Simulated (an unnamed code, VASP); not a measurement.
# Two plane-wave programs on Al3B2As5

```xyz
10
Lattice="1.8588 1.0732 15.1768 -1.8588 1.0732 15.1768 0.0000 -2.1463 15.1768" Properties=species:S:1:pos:R:3 pbc="T T T"
Al    0.0000    0.0000    0.0000
Al    0.0000    0.0000   18.2122
Al    0.0000    0.0000   36.4244
B     0.0000    0.0000    9.1061
B     0.0000    0.0000   27.3183
As    0.0000    0.0000   15.9357
As    0.0000    0.0000   34.1479
As    0.0000    0.0000    6.8296
As    0.0000    0.0000   25.0418
As    0.0000    0.0000   43.2540
```

Alike in both runs: task single point; functional PBE; k mesh 6 × 6 × 6; occupations gaussian, width 0.1 eV; no spin polarisation.

|  | VASP | unnamed code |
| --- | --- | --- |
| version | VASP 6.6.1 | unnamed code |
| potentials or method | VASP PAW PBE potentials, release 64 (Al, B, As) | scalar-relativistic, plane waves, PAW |
| plane-wave cutoff (eV) | 520 | 420 |
| valence electrons in the cell | 40 | 90 |

|  | VASP | unnamed code | unnamed code less VASP |
| --- | --- | --- | --- |
| gap on the k mesh at the Fermi level (eV) | 0.91 | 0.92 | +0.011 |
| least direct gap on the mesh (eV) | 1.45 | 1.45 | -0.003 |
| pressure (GPa) | 10.5 | 10.1 | -0.36 |
| traceless stress, the component that is largest in VASP (GPa) | -0.07 | -0.06 | +0.011 |
| rms of the force components (eV/Å) | 0.843 | 0.838 | -0.0043 |

Atom by atom the forces differ by 0.005 eV/Å (rms over components). VASP's potentials hold 40 valence electrons a cell and the unnamed code's 90, so a difference there can come from the potentials and not from the codes.

Run times:

- unnamed code: 24 s of wall time on 4 threads of an AMD EPYC (Zen 3), started by `dft run input.yaml --threads 4 --pin off --max-ram 8192MiB --backend cpu --events-out ev --progress --plain --runs-dir out`.

Each time is that of a single run on a shared host, so it is rough. A run may also have computed things that aren't shown. The unnamed code was a development build. These times show the scale of the cost.
